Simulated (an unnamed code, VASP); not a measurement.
## I in VASP and in the unnamed code

```xyz
1
Lattice="0.0000 2.3656 3.9098 2.1922 0.0000 3.9098 2.1922 2.3656 0.0000" Properties=species:S:1:pos:R:3 pbc="T T T"
I     0.0000    0.0000    0.0000
```

Alike in both runs: task relaxation of cell and atoms; functional revPBE; dispersion D4; k mesh 9 × 9 × 9; occupations fermi-dirac, width 0.05 eV; no spin polarisation.

|  | VASP | unnamed code |
| --- | --- | --- |
| version | VASP 6.6.1 | unnamed code |
| potentials or method | VASP PAW PBE potentials, release 64 (I) | unnamed-code PAW |
| plane-wave cutoff (eV) | 600 | 420 |
| valence electrons in the cell | 7 | 17 |

The unnamed code gave:

```
gap on the k mesh at the Fermi level, each at its own relaxed structure (eV)  : none
relaxed volume (Å³/atom)                                                      : 36.24
relaxed length of the cell vector where the two differ most in proportion (Å) : 4.213
```

Which values does VASP return?

gap on the k mesh at the Fermi level, each at its own relaxed structure (eV): none; relaxed volume (Å³/atom): 36.20; relaxed length of the cell vector where the two differ most in proportion (Å): 4.218.

VASP's potentials were made for PBE, not for revPBE. A gap of «none» marks a metal or a gap that the smearing closes. VASP's potentials hold 7 valence electrons a cell and the unnamed code's 17, so a difference there can come from the potentials and not from the codes.

Neither program's run includes spin-orbit coupling. Noted on the unnamed code's run: the plane-wave basis is chosen anew once the cell has moved, so the energies of steps on either side of that aren't comparable.

Wall times: revPBE+D4 cell relaxation in the unnamed code, 26 s on 2 threads of Intel Xeon at 2.7 GHz. Each time covers all that its run computed. The hosts were shared with other jobs. The unnamed code was a development build.
